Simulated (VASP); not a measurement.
The system is Sr2C.

```
C Sr
1.0
    -0.22735    3.30080    3.30080
     3.30080   -0.22735    3.30080
     3.30080    3.30080   -0.22735
C Sr
1 2
Cartesian
  0.0000 0.0000 0.0000
  1.5998 1.5998 1.5998
  4.7745 4.7745 4.7745
```

This cell differs from its parent crystal: epitaxial 111 strain +5.0%.

Base run:

```yaml
Program: VASP 6.6.1
Functional: PBE
Potentials_or_basis: VASP PAW PBE potentials, release 64 (C, Sr_sv)
Cutoff: 600 eV
k_mesh: 6 × 6 × 6
Occupations: fermi-dirac, width 0.02 eV
Spin: no spin polarisation
```

Its results: band gap on the k mesh zero (bands 12 and 13 overlap by 0.20 eV); pressure -0.7 GPa; largest force 0.018 eV/Å.

Q: The run is repeated on the same cell with these changes: functional from PBE to r2SCAN; cutoff from 600 eV to 660 eV. What comes out?

A: Band gap on the k mesh 0.01 eV (least direct gap 0.07 eV); pressure -1.1 GPa; largest force 0.007 eV/Å.

Caveats: the structure was generated, so it needn't be the stable form of Sr2C; the smearing spreads over this small gap (at least some runs); the PAW data sets were made with another functional, which shifts forces and pressure a little (at least some runs).

A k mesh can miss the band edges.

Wall time of the runs with 3 atoms in the input: PBE single point, 59 s on one MPI rank of Intel Xeon 8481C; r2SCAN single point, 4.1 min on one MPI rank of Intel Xeon (Emerald Rapids). Launch command: `mpirun -np 1 vasp_std > vasp.out`. This isn't a like-for-like benchmark. The hosts were shared with other jobs.
